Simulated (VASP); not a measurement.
# TaW2N4 (I422) in VASP: single point with PBE

Aim: the single point of TaW2N4 with PBE.

Program: VASP 6.6.1. These are calculated values, not measurements. Logs are shortened: lines on timing, memory, paths and dates and some standing lists are left out, and cuts for length are marked.

## (1) The cell of the first run

Symmetry: I422, No. 97, tetragonal system. Conventional cell: a = 5.500 Å, b = 5.500 Å, c = 5.307 Å, α = 90.00°, β = 90.00°, γ = 90.00°. Ta (site symmetry 422) has 8 N at 2.39 Å and 4 W at 2.75 Å within 3.2 Å. Within 2.8 Å of W (site symmetry 222) lie 8 N at 2.02 to 2.72 Å and 2 W at 2.65 Å and 2 Ta at 2.75 Å. N (site symmetry 2) has 4 W at 2.02 to 2.72 Å and 2 Ta at 2.39 Å and 6 N at 2.79 to 2.82 Å within 2.9 Å.

The cell was generated, and may not be a known phase.

## (2) Single point, PBE

Input file INCAR:

```
PREC = Accurate ; ENCUT = 600
EDIFF = 1E-6 ; ISMEAR = 0
SIGMA = 0.15 ; LREAL = False
LASPH = True ; NELM = 120
ALGO = Normal ; ISIF = 2
LWAVE = False ; LCHARG = False
GGA = PE ; NBANDS = 38
GGA_COMPAT = False
```

Input file KPOINTS:

```
regular mesh
0
Gamma
  3 3 3
```

Input file POSCAR:

```
TaW2N4
1.0
   -2.7499407902      2.7499407902      2.6535190069
    2.7499407902     -2.7499407902      2.6535190069
    2.7499407902      2.7499407902     -2.6535190069
Ta W N
1 2 4
Direct
    0.0000000000      0.0000000000      0.0000000000
    0.5000000000      0.0000000000      0.5000000000
    0.0000000000      0.5000000000      0.5000000000
    0.9451364905      0.4451364905      0.8902729810
    0.0548635095      0.9451364905      0.5000000000
    0.4451364905      0.5548635095      0.5000000000
    0.5548635095      0.0548635095      0.1097270190
```

Potentials or basis: VASP PAW PBE potentials, release 64 (Ta_pv, W_sv, N).

Started as:

```console
cat potpaw_PBE.64/Ta_pv/POTCAR potpaw_PBE.64/W_sv/POTCAR potpaw_PBE.64/N/POTCAR > POTCAR
mpirun -np 1 vasp_std > vasp.out
```

OUTCAR:

```text
PREC = Accurate
   ENCUT = 600
   EDIFF = 1E-6
   ISMEAR = 0
   LREAL = False
   LASPH = True
   NELM = 120
   ISIF = 2
   GGA = PE

 ion  position               nearest neighbor table
   1  0.000  0.000  0.000-   4 2.39   7 2.39   5 2.39   6 2.39   5 2.39   6 2.39   4 2.39   7 2.39
                             2 2.75   3 2.75   2 2.75   3 2.75
   2  0.500  0.000  0.500-   5 2.02   6 2.02   4 2.02   7 2.02   3 2.65   3 2.65   1 2.75   1 2.75

   3  0.000  0.500  0.500-   5 2.02   6 2.02   7 2.02   4 2.02   2 2.65   2 2.65   1 2.75   1 2.75

   4  0.945  0.445  0.890-   2 2.02   3 2.02   1 2.39   1 2.39
   5  0.055  0.945  0.500-   2 2.02   3 2.02   1 2.39   1 2.39
   6  0.445  0.555  0.500-   2 2.02   3 2.02   1 2.39   1 2.39
   7  0.555  0.055  0.110-   3 2.02   2 2.02   1 2.39   1 2.39

  LATTYP: Found a body centered tetragonal cell.
 ALAT       =     5.4998815804
 C/A-ratio  =     0.9649367784

  Lattice vectors:

 A1 = (  -2.7499407902,   2.7499407902,   2.6535190069)
 A2 = (   2.7499407902,  -2.7499407902,   2.6535190069)
 A3 = (   2.7499407902,   2.7499407902,  -2.6535190069)

Analysis of symmetry for initial positions (statically):
=====================================================================
 Subroutine PRICEL returns:
 Original cell was already a primitive cell.

 Routine SETGRP: Setting up the symmetry group for a
 body centered tetragonal supercell.

 Subroutine GETGRP returns: Found  8 space group operations
 (whereof  8 operations were pure point group operations)
 out of a pool of 16 trial point group operations.

The static configuration has the point symmetry D_4 .

Analysis of symmetry for dynamics (positions and initial velocities):
=====================================================================
 Subroutine PRICEL returns:
 Original cell was already a primitive cell.

 Routine SETGRP: Setting up the symmetry group for a
 body centered tetragonal supercell.

 Subroutine GETGRP returns: Found  8 space group operations
 (whereof  8 operations were pure point group operations)
 out of a pool of 16 trial point group operations.

The dynamic configuration has the point symmetry D_4 .

 Subroutine INISYM returns: Found  8 space group operations
 (whereof  8 operations are pure point group operations),
 and found     1 'primitive' translations

----------------------------------------------------------------------------------------

                                     Primitive cell

  volume of cell :      80.2655

  direct lattice vectors                    reciprocal lattice vectors
    -2.749940790  2.749940790  2.653519007     0.000000000  0.181822097  0.188429025
     2.749940790 -2.749940790  2.653519007     0.181822097  0.000000000  0.188429025
     2.749940790  2.749940790 -2.653519007     0.181822097  0.181822097  0.000000000

  length of vectors
     4.708026319  4.708026319  4.708026319     0.261848759  0.261848759  0.257135275

  position of ions in fractional coordinates (direct lattice)
     0.000000000  0.000000000  0.000000000
     0.500000000  0.000000000  0.500000000
     0.000000000  0.500000000  0.500000000
     0.945136490  0.445136490  0.890272981
     0.054863510  0.945136490  0.500000000
     0.445136490  0.554863510  0.500000000
     0.554863510  0.054863510  0.109727019

  ion indices of the primitive-cell ions
   primitive index   ion index
                 1           1
                 2           2
                 3           3
                 4           4
                 5           5
                 6           6
                 7           7

----------------------------------------------------------------------------------------

 KPOINTS: regular mesh

Automatic generation of k-mesh.
 Grid dimensions read from file:
 generate k-points for:    3    3    3

 Generating k-lattice:

  Cartesian coordinates                     Fractional coordinates (reciprocal lattice)
     0.000000000  0.060607366  0.062809675     0.333333333 -0.000000000  0.000000000
     0.060607366  0.000000000  0.062809675    -0.000000000  0.333333333  0.000000000
     0.060607366  0.060607366  0.000000000     0.000000000  0.000000000  0.333333333

  Length of vectors
     0.087282920  0.087282920  0.085711758

  Shift w.r.t. Gamma in fractional coordinates (k-lattice)
     0.000000000  0.000000000  0.000000000

 Subroutine IBZKPT returns following result:
 ===========================================

 Found      6 irreducible k-points:

 Following reciprocal coordinates:
            Coordinates               Weight
  0.000000  0.000000  0.000000      1.000000
  0.333333 -0.000000  0.000000      8.000000
  0.333333  0.333333  0.000000      8.000000
 -0.333333  0.333333  0.000000      4.000000
 -0.333333  0.333333  0.333333      4.000000
 -0.333333 -0.333333  0.333333      2.000000
   k-points           NKPTS =      6   k-points in BZ     NKDIM =      6   number of bands    NBANDS=     38
   number of dos      NEDOS =    301   number of ions     NIONS =      7
   total plane-waves  NPLWV =  64000
   dimension x,y,z NGX =    40 NGY =   40 NGZ =   40
   dimension x,y,z NGXF=    80 NGYF=   80 NGZF=   80
   ions per type =               1   2   4
   NGX,Y,Z   is equivalent  to a cutoff of  14.12, 14.12, 14.12 a.u.
   NGXF,Y,Z  is equivalent  to a cutoff of  28.25, 28.25, 28.25 a.u.
 SYSTEM =  unknown system
   PREC   = accura    normal or accurate (medium, high low for compatibility)
   ISTART =      0    job   : 0-new  1-cont  2-samecut
   ICHARG =      2    charge: 1-file 2-atom 10-const
   ISPIN  =      1    spin polarized calculation?
   LNONCOLLINEAR =      F non collinear calculations
   LSORBIT =      F    spin-orbit coupling
   LASPH  =      T    aspherical Exc in radial PAW
   ENCUT  =  600.0 eV  44.10 Ry    6.64 a.u.   9.40  9.40  9.40*2*pi/ulx,y,z
   NELM   =    120;   NELMIN=  2; NELMDL= -5     # of ELM steps
   EDIFF  = 0.1E-05   stopping-criterion for ELM
   LREAL  =      F    real-space projection
   EDIFFG = 0.1E-04   stopping-criterion for IOM
   NSW    =      0    number of steps for IOM
   IBRION =     -1    ionic relax: 0-MD 1-quasi-New 2-CG
   NFREE  =      0    steps in history (QN), initial steepest desc. (CG)
   ISIF   =      2    stress and relaxation
   ISYM   =      2    0-nonsym 1-usesym 2-fastsym
   POTIM  = 0.5000    time-step for ionic-motion
   TEBEG  =    0.0;   TEEND  =   0.0 temperature during run
   PSTRESS=    0.0 pullay stress
   NELECT =      59.0000    total number of electrons
   NUPDOWN=      -1.0000    fix difference up-down
   EMIN   =  10.00;   EMAX   =-10.00  energy-range for DOS
   EFERMI =   0.00;   METHOD = LEGACY
   ISMEAR =     0;   SIGMA  =   0.15  broadening in eV -4-tet -1-fermi 0-gaus
   EFERMI_NEDOS =   21; number of points for ismear=-14 and -15
   IALGO  =     38    algorithm
   IMIX   =      4    mixing-type and parameters
     AMIX     =   0.40;   BMIX     =  1.00
     AMIX_MAG =   1.60;   BMIX_MAG =  1.00
  volume/ion in A,a.u.               =      11.47        77.38
  Fermi-wavevector in a.u.,A,eV,Ry     =   1.477460  2.791995 29.700015  2.182889
  Thomas-Fermi vector in A             =   2.591862
   LORBIT       =      0    0 simple, 1 ext, 2 COOP (PROOUT), +10 PAW based schemes
   GGA     = PE    functional components
   LHFCALC =     F    Hartree Fock is set to
   AEXX    =    0.0000 exact exchange contribution
   IVDW    =     0    specifies the selected vdW correction
   LEPSILON=     F    determine dielectric tensor
   LRPA    =     F    only Hartree local field effects (RPA)
 non-spin polarized calculation
 Gauss-broadening in eV      SIGMA  =   0.15
  energy-cutoff  :      600.00
  volume of cell :       80.27
 maximum number of plane-waves:      2686
 NGX is ok and might be reduce to    40

 number of electron      59.0000001 magnetization

 Free energy of the ion-electron system (eV)
  ---------------------------------------------------
  ext. energy  EPLUGINS =         0.00000000
  ---------------------------------------------------
  free energy    TOTEN  =       -70.07145770 eV

  energy without entropy =      -70.03503697  energy(sigma->0) =      -70.05324734

 E-fermi :   8.2480     XC(G=0): -12.5086

 val. band max:        8.1656698270   @ k =   0.3333   0.3333   0.0000
 cond. band min:       8.3436839322   @ k =  -0.3333   0.3333   0.0000
 fundamental gap:      0.1780141051
 Fermi energy:         8.2480051191

 k-point     1 :       0.0000    0.0000    0.0000
  band No.  band energies     occupation
      1     -66.5649      2.00000
      2     -66.4707      2.00000
      3     -31.6272      2.00000
      4     -30.9837      2.00000
      5     -30.9837      2.00000
      6     -30.7050      2.00000
[... 30 lines left out ...]
     37      11.0069      0.00000
     38      11.3195      0.00000

 k-point     2 :       0.3333   -0.0000    0.0000
  band No.  band energies     occupation
      1     -66.5415      2.00000
      2     -66.4944      2.00000
      3     -31.3248      2.00000
      4     -30.9795      2.00000
      5     -30.9232      2.00000
      6     -30.7403      2.00000
[... 30 lines left out ...]
     37      11.4610      0.00000
     38      11.7978      0.00000

 k-point     3 :       0.3333    0.3333    0.0000
  band No.  band energies     occupation
      1     -66.5412      2.00000
      2     -66.4947      2.00000
      3     -31.3289      2.00000
      4     -30.9594      2.00000
      5     -30.9178      2.00000
      6     -30.7355      2.00000
[... 30 lines left out ...]
     37      12.3382      0.00000
     38      12.9433      0.00000

 k-point     4 :      -0.3333    0.3333    0.0000
  band No.  band energies     occupation
      1     -66.5646      2.00000
      2     -66.4710      2.00000
      3     -31.6315      2.00000
      4     -30.9686      2.00000
      5     -30.9443      2.00000
      6     -30.7037      2.00000
[... 30 lines left out ...]
     37      11.4690      0.00000
     38      11.5016      0.00000

 k-point     5 :      -0.3333    0.3333    0.3333
  band No.  band energies     occupation
      1     -66.5643      2.00000
      2     -66.4712      2.00000
      3     -31.6370      2.00000
      4     -31.0072      2.00000
      5     -30.9702      2.00000
      6     -30.6890      2.00000
[... 30 lines left out ...]
     37      12.8338      0.00000
     38      13.0581      0.00000

 k-point     6 :      -0.3333   -0.3333    0.3333
  band No.  band energies     occupation
      1     -66.5409      2.00000
      2     -66.4949      2.00000
      3     -31.3341      2.00000
      4     -31.0047      2.00000
      5     -30.9701      2.00000
      6     -30.7277      2.00000
[... 30 lines left out ...]
     37      13.4165      0.00000
     38      13.5924      0.00000

------------------------ aborting loop because EDIFF is reached ----------------------------------------

  FORCE on cell =-STRESS in cart. coord.  units (eV):
  Direction    XX          YY          ZZ          XY          YZ          ZX
  --------------------------------------------------------------------------------------
  -------------------------------------------------------------------------------------
  Total        0.3979557      0.3979557      1.0845314      0.0000000     -0.0000000      0.0000000
  in kB        7.9435821      7.9435821     21.6483021      0.0000000     -0.0000000      0.0000000
  external PRESSURE =      12.5118221 kB  Pullay stress =       0.0000000 kB

 VOLUME and BASIS-vectors are now :
 -----------------------------------------------------------------------------
  energy-cutoff  :      600.00
  volume of cell :       80.27
      direct lattice vectors                 reciprocal lattice vectors
    -2.749940790  2.749940790  2.653519007     0.000000000  0.181822097  0.188429025
     2.749940790 -2.749940790  2.653519007     0.181822097  0.000000000  0.188429025
     2.749940790  2.749940790 -2.653519007     0.181822097  0.181822097  0.000000000

 POSITION                                       TOTAL-FORCE (eV/Angst)
 -----------------------------------------------------------------------------------
      0.00000      0.00000      0.00000        -0.000000      0.000000      0.000000
      0.00000      2.74994      0.00000         0.000000      0.000000      0.000000
      2.74994      0.00000      0.00000         0.000000      0.000000      0.000000
      1.07323      3.82317      1.32676         0.120009      0.120009     -0.000000
      3.82317     -1.07323      1.32676         0.120009     -0.120009      0.000000
      1.67671      1.07323      1.32676        -0.120009      0.120009      0.000000
     -1.07323      1.67671      1.32676        -0.120009     -0.120009      0.000000
 -----------------------------------------------------------------------------------
    total drift:                               -0.000000      0.000000     -0.000000

  FREE ENERGIE OF THE ION-ELECTRON SYSTEM (eV)
  ---------------------------------------------------
  free  energy   TOTEN  =       -70.0714577041 eV

  energy  without entropy=      -70.0350369720  energy(sigma->0) =      -70.05324734
```

Run time: 30 s. Hardware: 1 thread of Intel Xeon 8481C, shared host; peak memory 0.24 GiB.

What came out:

```
Free energy            : -70.0715 eV
Pressure               : 1.3 GPa
Largest force          : 0.170 eV/Å
Band gap on the k mesh : zero (an odd number of electrons rules out a gap without spin polarisation)
```

Forces in eV/Å, atoms in the order of the input:
```
Ta   0.000  0.000  0.000
W    0.000  0.000  0.000
W    0.000  0.000  0.000
N    0.120  0.120  0.000
N    0.120 -0.120  0.000
N   -0.120  0.120  0.000
N   -0.120 -0.120  0.000
```

Caveat: the k points lie up to 0.55 Å⁻¹ apart, too coarse for converged energies and pressures of a metal; spin-orbit coupling is left out, which moves the levels of the heavy elements; an odd number of electrons without spin polarisation forces a metal; a magnetic or distorted state may lie lower.

The gap in the log of VASP goes by the Fermi energy; the results here count the filled bands.